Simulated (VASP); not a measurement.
Write the native input for VASP 6.6.1 that does the following.

| Quantity | Value |
| --- | --- |
| Task | single point |
| Functional | PBE |
| Dispersion | D3(BJ) |
| Potentials or basis | VASP PAW PBE potentials, release 64 (Ga_d, N) |
| Cutoff | 600 eV |
| k mesh | 10 × 10 × 10 |
| Occupations | gaussian, width 0.02 eV |
| Spin | no spin polarisation |
| Dipole correction | no |
| Further INCAR settings | ALGO = Normal; EDIFF = 1e-06; NBANDS = 16 |

The structure of GaN lies in POSCAR:

```
GaN
1.0
    0.0000000000      2.2591296981      2.2591296981
    2.2591296981      0.0000000000      2.2591296981
    2.2591296981      2.2591296981      0.0000000000
Ga N
1 1
Direct
    0.0000000000      0.0000000000      0.0000000000
    0.7500000000      0.7500000000      0.7500000000
```

One way to write it, as run:

INCAR

```
PREC = Accurate ; ENCUT = 600
EDIFF = 1E-6 ; ISMEAR = 0
SIGMA = 0.02 ; LREAL = False
LASPH = True ; NELM = 120
ALGO = Normal ; ISIF = 2
LWAVE = False ; LCHARG = True
GGA = PE ; IVDW = 12
LELF = True ; LVHAR = True
NBANDS = 16 ; GGA_COMPAT = False
```

KPOINTS

```
Automatic mesh
0
Gamma
  10 10 10
```

Potentials or basis: VASP PAW PBE potentials, release 64 (Ga_d, N).

Run with:

```console
$ cat potpaw_PBE.64/Ga_d/POTCAR potpaw_PBE.64/N/POTCAR > POTCAR
$ mpirun -np 1 vasp_std > vasp.out
```

It gave:

- Pressure: -0.1 GPa
- Band gap on the k mesh: 1.68 eV
- Dispersion energy per atom: -0.252 eV

Run time: 26 s on 1 thread of Intel Xeon 8481C, with other jobs on the host, peak memory 0.18 GiB.
